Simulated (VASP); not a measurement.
# La2O3 (P-3m1) in VASP: relaxation of the atoms with PBE

Aim: the relaxation of the atoms of La2O3 with PBE.

Program: VASP 6.6.1. These are calculated values, not measurements. Logs are shortened: lines on timing, memory, paths and dates and some standing lists are left out, and cuts for length are marked.

### 1 The cell of the first run

It takes space group P-3m1 (No. 164, trigonal). The conventional cell has a = 3.883 Å, b = 3.883 Å, c = 5.951 Å, α = 90.00°, β = 90.00°, γ = 120.00°. La (site symmetry 3m) has 7 O at 2.33 to 2.67 Å within 3.1 Å. Within 3.1 Å of O (site symmetry 3m) lie 4 La at 2.33 to 2.40 Å and 6 O at 2.84 to 3.07 Å. Within 3.5 Å of O (site symmetry -3m) lie 6 La at 2.67 Å and 6 O at 3.07 Å.

### 2 Relaxation of the atoms, PBE (strained cell)

File INCAR:

```
SYSTEM = La2O3
ALGO = Normal ; EDIFF = 1E-6
EDIFFG = -0.002 ; ENCUT = 520
GGA = PE ; IBRION = 2
ISIF = 2 ; ISMEAR = 0
LASPH = .TRUE. ; LCHARG = .FALSE.
LREAL = .FALSE. ; LWAVE = .FALSE.
NELM = 80 ; NSW = 60
PREC = Accurate ; SIGMA = 0.02
```

File KPOINTS:

```
k-points
0
G
  9 9 4
  0 0 0
```

File POSCAR:

```
La2O3
1.0
    3.8830241602      0.0000000000      0.0000000000
   -1.9415120801      3.3627975663      0.0000000000
    0.0000000000      0.0000000000      5.9511616141
La O
2 3
Direct
    0.6666666667      0.3333333333      0.7560273862
    0.3333333333      0.6666666667      0.2439726138
    0.6666666667      0.3333333333      0.3534105382
    0.3333333333      0.6666666667      0.6465894618
    0.0000000000      0.0000000000      0.0000000000
```

Potentials or basis: VASP PAW PBE potentials, release 64 (La, O).

The run is started by

```bash
cat potpaw_PBE.64/La/POTCAR potpaw_PBE.64/O/POTCAR > POTCAR
mpirun -np 1 vasp_std > vasp.out
```

OUTCAR:

```text
SYSTEM = La2O3
   EDIFF = 1E-6
   EDIFFG = -0.002
   ENCUT = 520
   GGA = PE
   IBRION = 2
   ISIF = 2
   ISMEAR = 0
   LASPH = .TRUE.
   LREAL = .FALSE.
   NELM = 80
   NSW = 60
   PREC = Accurate

 ion  position               nearest neighbor table
   1  0.667  0.333  0.756-   4 2.33   4 2.33   4 2.33   3 2.40   5 2.67   5 2.67   5 2.67   2 3.67
                             2 3.67   2 3.67
   2  0.333  0.667  0.244-   3 2.33   3 2.33   3 2.33   4 2.40   5 2.67   5 2.67   5 2.67   1 3.67
                             1 3.67   1 3.67
   3  0.667  0.333  0.353-   2 2.33   2 2.33   2 2.33   1 2.40
   4  0.333  0.667  0.647-   1 2.33   1 2.33   1 2.33   2 2.40
   5  0.000  0.000  0.000-   1 2.67   2 2.67   1 2.67   2 2.67   1 2.67   2 2.67

  LATTYP: Found a hexagonal cell.
 ALAT       =     3.8830241602
 C/A-ratio  =     1.5326099887

  Lattice vectors:

 A1 = (   3.8830241602,   0.0000000000,   0.0000000000)
 A2 = (  -1.9415120801,   3.3627975663,   0.0000000000)
 A3 = (   0.0000000000,   0.0000000000,   5.9511616141)

Analysis of symmetry for initial positions (statically):
=====================================================================
 Subroutine PRICEL returns:
 Original cell was already a primitive cell.

 Routine SETGRP: Setting up the symmetry group for a
 hexagonal supercell.

 Subroutine GETGRP returns: Found 12 space group operations
 (whereof 12 operations were pure point group operations)
 out of a pool of 24 trial point group operations.

The static configuration has the point symmetry D_3d.

Analysis of symmetry for dynamics (positions and initial velocities):
=====================================================================
 Subroutine PRICEL returns:
 Original cell was already a primitive cell.

 Routine SETGRP: Setting up the symmetry group for a
 hexagonal supercell.

 Subroutine GETGRP returns: Found 12 space group operations
 (whereof 12 operations were pure point group operations)
 out of a pool of 24 trial point group operations.

The dynamic configuration has the point symmetry D_3d.

 Subroutine INISYM returns: Found 12 space group operations
 (whereof 12 operations are pure point group operations),
 and found     1 'primitive' translations

----------------------------------------------------------------------------------------

                                     Primitive cell

  volume of cell :      77.7092

  direct lattice vectors                    reciprocal lattice vectors
     3.883024160  0.000000000  0.000000000     0.257531233  0.148685727  0.000000000
    -1.941512080  3.362797566  0.000000000     0.000000000  0.297371453  0.000000000
     0.000000000  0.000000000  5.951161614     0.000000000  0.000000000  0.168034422

  length of vectors
     3.883024160  3.883024160  5.951161614     0.297371453  0.297371453  0.168034422

  position of ions in fractional coordinates (direct lattice)
     0.666666667  0.333333333  0.756027386
     0.333333333  0.666666667  0.243972614
     0.666666667  0.333333333  0.353410538
     0.333333333  0.666666667  0.646589462
     0.000000000  0.000000000  0.000000000

  ion indices of the primitive-cell ions
   primitive index   ion index
                 1           1
                 2           2
                 3           3
                 4           4
                 5           5

----------------------------------------------------------------------------------------

 KPOINTS: k-points

Automatic generation of k-mesh.
 Grid dimensions read from file:
 generate k-points for:    9    9    4

 Generating k-lattice:

  Cartesian coordinates                     Fractional coordinates (reciprocal lattice)
     0.028614581  0.016520636  0.000000000     0.111111111  0.000000000  0.000000000
     0.000000000  0.033041273  0.000000000     0.000000000  0.111111111  0.000000000
     0.000000000  0.000000000  0.042008605     0.000000000  0.000000000  0.250000000

  Length of vectors
     0.033041273  0.033041273  0.042008605

  Shift w.r.t. Gamma in fractional coordinates (k-lattice)
     0.000000000  0.000000000  0.000000000

 Subroutine IBZKPT returns following result:
 ===========================================

 Found     43 irreducible k-points:

 Following reciprocal coordinates:
            Coordinates               Weight
  0.000000  0.000000  0.000000      1.000000
  0.111111  0.000000  0.000000      6.000000
  0.222222 -0.000000  0.000000      6.000000
  0.333333  0.000000  0.000000      6.000000
  0.444444 -0.000000  0.000000      6.000000
  0.111111  0.111111  0.000000      6.000000
[... 16 lines left out ...]
  0.222222  0.111111  0.250000     12.000000
 -0.111111  0.333333  0.250000     12.000000
 [... further k-points ...]
   k-points           NKPTS =     43   k-points in BZ     NKDIM =     43   number of bands    NBANDS=     24
   number of dos      NEDOS =    301   number of ions     NIONS =      5
   total plane-waves  NPLWV =  43200
   dimension x,y,z NGX =    30 NGY =   30 NGZ =   48
   dimension x,y,z NGXF=    60 NGYF=   60 NGZF=   96
   ions per type =               2   3
   NGX,Y,Z   is equivalent  to a cutoff of  12.84, 12.84, 13.41 a.u.
   NGXF,Y,Z  is equivalent  to a cutoff of  25.69, 25.69, 26.82 a.u.
 SYSTEM =  La2O3
   PREC   = accura    normal or accurate (medium, high low for compatibility)
   ISTART =      0    job   : 0-new  1-cont  2-samecut
   ICHARG =      2    charge: 1-file 2-atom 10-const
   ISPIN  =      1    spin polarized calculation?
   LNONCOLLINEAR =      F non collinear calculations
   LSORBIT =      F    spin-orbit coupling
   LASPH  =      T    aspherical Exc in radial PAW
   ENCUT  =  520.0 eV  38.22 Ry    6.18 a.u.   7.22  7.22 11.07*2*pi/ulx,y,z
   NELM   =     80;   NELMIN=  2; NELMDL= -5     # of ELM steps
   EDIFF  = 0.1E-05   stopping-criterion for ELM
   LREAL  =      F    real-space projection
   EDIFFG = -.2E-02   stopping-criterion for IOM
   NSW    =     60    number of steps for IOM
   IBRION =      2    ionic relax: 0-MD 1-quasi-New 2-CG
   NFREE  =      1    steps in history (QN), initial steepest desc. (CG)
   ISIF   =      2    stress and relaxation
   ISYM   =      2    0-nonsym 1-usesym 2-fastsym
   POTIM  = 0.5000    time-step for ionic-motion
   TEBEG  =    0.0;   TEEND  =   0.0 temperature during run
   PSTRESS=    0.0 pullay stress
   NELECT =      40.0000    total number of electrons
   NUPDOWN=      -1.0000    fix difference up-down
   EMIN   =  10.00;   EMAX   =-10.00  energy-range for DOS
   EFERMI =   0.00;   METHOD = LEGACY
   ISMEAR =     0;   SIGMA  =   0.02  broadening in eV -4-tet -1-fermi 0-gaus
   EFERMI_NEDOS =   21; number of points for ismear=-14 and -15
   IALGO  =     38    algorithm
   IMIX   =      4    mixing-type and parameters
     AMIX     =   0.40;   BMIX     =  1.00
     AMIX_MAG =   1.60;   BMIX_MAG =  1.00
  volume/ion in A,a.u.               =      15.54       104.88
  Fermi-wavevector in a.u.,A,eV,Ry     =   1.312010  2.479340 23.420681  1.721372
  Thomas-Fermi vector in A             =   2.442432
   LORBIT       =      0    0 simple, 1 ext, 2 COOP (PROOUT), +10 PAW based schemes
   GGA     = PE    functional components
   LHFCALC =     F    Hartree Fock is set to
   AEXX    =    0.0000 exact exchange contribution
   IVDW    =     0    specifies the selected vdW correction
   LEPSILON=     F    determine dielectric tensor
   LRPA    =     F    only Hartree local field effects (RPA)
 conjugate gradient relaxation of ions
 non-spin polarized calculation
 Gauss-broadening in eV      SIGMA  =   0.02
  energy-cutoff  :      520.00
  volume of cell :       77.71
 maximum number of plane-waves:      2134
 NGX is ok and might be reduce to    30

--------------------------------------- Ionic step        1  -------------------------------------------

 number of electron      39.9999991 magnetization

 Free energy of the ion-electron system (eV)
  ---------------------------------------------------
  ext. energy  EPLUGINS =         0.00000000
  ---------------------------------------------------
  free energy    TOTEN  =       -41.68989047 eV

  energy without entropy =      -41.68989047  energy(sigma->0) =      -41.68989047

------------------------ aborting loop because EDIFF is reached ----------------------------------------

  FORCE on cell =-STRESS in cart. coord.  units (eV):
  Direction    XX          YY          ZZ          XY          YZ          ZX
  --------------------------------------------------------------------------------------
  -------------------------------------------------------------------------------------
  Total        4.1980388      4.1980388      4.0851596      0.0000000     -0.0000000      0.0000000
  in kB       86.5534670     86.5534670     84.2261690      0.0000000     -0.0000000      0.0000000
  external PRESSURE =      85.7777010 kB  Pullay stress =       0.0000000 kB

 VOLUME and BASIS-vectors are now :
 -----------------------------------------------------------------------------
  energy-cutoff  :      520.00
  volume of cell :       77.71
      direct lattice vectors                 reciprocal lattice vectors
     3.883024160  0.000000000  0.000000000     0.257531233  0.148685727  0.000000000
    -1.941512080  3.362797566  0.000000000     0.000000000  0.297371453  0.000000000
     0.000000000  0.000000000  5.951161614     0.000000000  0.000000000  0.168034422
[... 196 lines left out ...]
 POSITION                                       TOTAL-FORCE (eV/Angst)
 -----------------------------------------------------------------------------------
      1.94151      1.12093      4.50693         0.000000      0.000000      0.003118
     -0.00000      2.24187      1.44423        -0.000000      0.000000     -0.003118
      1.94151      1.12093      2.09681         0.000000      0.000000     -0.000254
     -0.00000      2.24187      3.85435         0.000000      0.000000      0.000254
      0.00000      0.00000      0.00000        -0.000000      0.000000      0.000000
 -----------------------------------------------------------------------------------
    total drift:                               -0.000000      0.000000      0.000000

  FREE ENERGIE OF THE ION-ELECTRON SYSTEM (eV)
  ---------------------------------------------------
  free  energy   TOTEN  =       -41.6913073620 eV

  energy  without entropy=      -41.6913073620  energy(sigma->0) =      -41.69130736

--------------------------------------- Ionic step        7  -------------------------------------------

 number of electron      39.9999991 magnetization

 Free energy of the ion-electron system (eV)
  ---------------------------------------------------
  ext. energy  EPLUGINS =         0.00000000
  ---------------------------------------------------
  free energy    TOTEN  =       -41.69130760 eV

  energy without entropy =      -41.69130760  energy(sigma->0) =      -41.69130760

 E-fermi :   6.5789     XC(G=0): -10.7318

 val. band max:        6.4837773472   @ k =   0.4444  -0.0000   0.5000
 cond. band min:      10.4101564271   @ k =   0.3333   0.3333   0.0000
 fundamental gap:      3.9263790799
 Fermi energy:         6.5788924255

 k-point     1 :       0.0000    0.0000    0.0000
  band No.  band energies     occupation
      1     -23.1982      2.00000
      2     -22.8781      2.00000
      3     -10.6156      2.00000
      4      -9.2827      2.00000
      5      -8.8758      2.00000
      6      -6.6523      2.00000
[... 16 lines left out ...]
     23      11.0836      0.00000
     24      12.0016      0.00000
[... 598 lines left out ...]
      2     -22.8627      2.00000
      3     -10.7814      2.00000
      4     -10.4385      2.00000
      5      -9.1520      2.00000
      6      -7.0509      2.00000
[... 16 lines left out ...]
     23      11.6470      0.00000
     24      11.8689      0.00000

 [... further k-points ...]

------------------------ aborting loop because EDIFF is reached ----------------------------------------

  FORCE on cell =-STRESS in cart. coord.  units (eV):
  Direction    XX          YY          ZZ          XY          YZ          ZX
  --------------------------------------------------------------------------------------
  -------------------------------------------------------------------------------------
  Total        4.1440862      4.1440862      3.8587811      0.0000000      0.0000000      0.0000000
  in kB       85.4410942     85.4410942     79.5587894      0.0000000      0.0000000      0.0000000
  external PRESSURE =      83.4803259 kB  Pullay stress =       0.0000000 kB

 VOLUME and BASIS-vectors are now :
 -----------------------------------------------------------------------------
  energy-cutoff  :      520.00
  volume of cell :       77.71
      direct lattice vectors                 reciprocal lattice vectors
     3.883024160  0.000000000  0.000000000     0.257531233  0.148685727  0.000000000
    -1.941512080  3.362797566  0.000000000     0.000000000  0.297371453  0.000000000
     0.000000000  0.000000000  5.951161614     0.000000000  0.000000000  0.168034422

 POSITION                                       TOTAL-FORCE (eV/Angst)
 -----------------------------------------------------------------------------------
      1.94151      1.12093      4.50712         0.000000      0.000000     -0.001986
     -0.00000      2.24187      1.44404        -0.000000      0.000000      0.001986
      1.94151      1.12093      2.09677        -0.000000     -0.000000     -0.001056
     -0.00000      2.24187      3.85439         0.000000      0.000000      0.001056
      3.88302      0.00000      0.00000        -0.000000      0.000000      0.000000
 -----------------------------------------------------------------------------------
    total drift:                                0.000000      0.000000      0.000000

  FREE ENERGIE OF THE ION-ELECTRON SYSTEM (eV)
  ---------------------------------------------------
  free  energy   TOTEN  =       -41.6913075994 eV

  energy  without entropy=      -41.6913075994  energy(sigma->0) =      -41.69130760

 reached required accuracy - stopping structural energy minimisation
```

It took 6.7 min on 1 thread of Intel Xeon 8481C, shared host; peak memory 0.26 GiB.

Results:

| Property | Result |
| --- | --- |
| Free energy | -41.6913 eV |
| Energy gained by relaxing | 0.3 meV/atom |
| Ionic steps | 7 |
| Pressure after relaxing | 8.3 GPa |
| Band gap on the k mesh | 3.93 eV (least direct gap 3.97 eV) |

The path:
| step | energy change (eV) | largest force (eV/Å) | pressure (GPa) |
| --- | --- | --- | --- |
| 1 | 0.0000 | 0.1588 | 8.58 |
| 2 | -0.0012 | 0.0465 | 8.33 |
| 3 | -0.0012 | 0.0438 | 8.36 |
| 4 | -0.0013 | 0.0251 | 8.35 |
| 5 | -0.0014 | 0.0025 | 8.36 |
| 6 | -0.0014 | 0.0031 | 8.36 |
| 7 | -0.0014 | 0.0020 | 8.35 |

Final structure:
```cif
data_structure
_symmetry_space_group_name_H-M 'P 1'
_symmetry_Int_Tables_number 1
_cell_length_a 3.8830
_cell_length_b 3.8830
_cell_length_c 5.9512
_cell_angle_alpha 90.000
_cell_angle_beta 90.000
_cell_angle_gamma 120.000
_cell_volume 77.71
loop_
_atom_site_label
_atom_site_type_symbol
_atom_site_fract_x
_atom_site_fract_y
_atom_site_fract_z
_atom_site_occupancy
La1 La 0.66667 0.33333 0.75735 1
La2 La 0.33333 0.66667 0.24265 1
O1 O 0.66667 0.33333 0.35233 1
O2 O 0.33333 0.66667 0.64767 1
O3 O 0.00000 0.00000 0.00000 1
```

Caveat: the cell differs from its parent crystal (strained cell); spin-orbit coupling is left out, which moves the levels of the heavy elements. A k mesh can miss the band edges.
